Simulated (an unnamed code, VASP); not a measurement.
## One calculation of NbH2, two programs

The input INCAR:

```
PREC = Accurate
ENCUT = 520
EDIFF = 1E-6
ISMEAR = 0
SIGMA = 0.15
LREAL = F
LASPH = T
NELM = 100
ALGO = Normal
ISIF = 2
LWAVE = F
LCHARG = F
GGA = PS
NBANDS = 14
```

KPOINTS

```
regular mesh
0
Gamma
  16 16 16
```

The input POSCAR:

```
NbH2
1.0
    0.0000000000      2.2178641905      2.2178641905
    2.2178641905      0.0000000000      2.2178641905
    2.2178641905      2.2178641905      0.0000000000
Nb H
1 2
Direct
    0.0000000000      0.0000000000      0.0000000000
    0.2500000000      0.2500000000      0.2500000000
    0.7500000000      0.7500000000      0.7500000000
```

Input for the unnamed code:

```yaml
crystal:
  lattice:
    - [0.0, 2.2178641905, 2.2178641905]
    - [2.2178641905, 0.0, 2.2178641905]
    - [2.2178641905, 2.2178641905, 0.0]
  atoms:
    - { symbol: Nb, position: [0.0, 0.0, 0.0] }
    - { symbol: H, position: [0.25, 0.25, 0.25] }
    - { symbol: H, position: [0.75, 0.75, 0.75] }
basis:
  ecutwfc: 520.0
kpoints:
  mp_grid: { grid: [16, 16, 16] }
hamiltonian:
  xc: pbesol
  pseudopotentials: { kind: paw }
scf:
  occupations: { method: gaussian, width: 0.15 }
output:
  forces: true
  stress: true
  eigenvalues: true
```

Alike in both runs: task single point; functional PBEsol; k mesh 16 × 16 × 16; occupations gaussian, width 0.15 eV; no spin polarisation.

```csv
,VASP,unnamed code
version,VASP 6.6.1,unnamed code
potentials or method,"VASP PAW PBE potentials, release 64 (Nb_sv, H)","scalar-relativistic, plane waves, PAW"
plane-wave cutoff (eV),520,520
valence electrons in the cell,15,15
```

|  | VASP | unnamed code | unnamed code less VASP |
| --- | --- | --- | --- |
| gap on the k mesh at the Fermi level (eV) | none | none | - |
| pressure (GPa) | 11.3 | 11.8 | +0.52 |

VASP's potentials were made for PBE, not for PBEsol. A gap of «none» marks a metal or a gap that the smearing closes.

Cost of the runs:

- unnamed code: 4.3 s of wall time on 1 thread of an Arm Neoverse N1, started by `dft run input.yaml --threads 1 --pin off --max-ram 2048MiB --backend cpu --events-out ev --progress --plain --runs-dir out`.

Each run was timed once on a shared host, so it is rough. A run may also have computed things that aren't shown. The unnamed code was a development build.
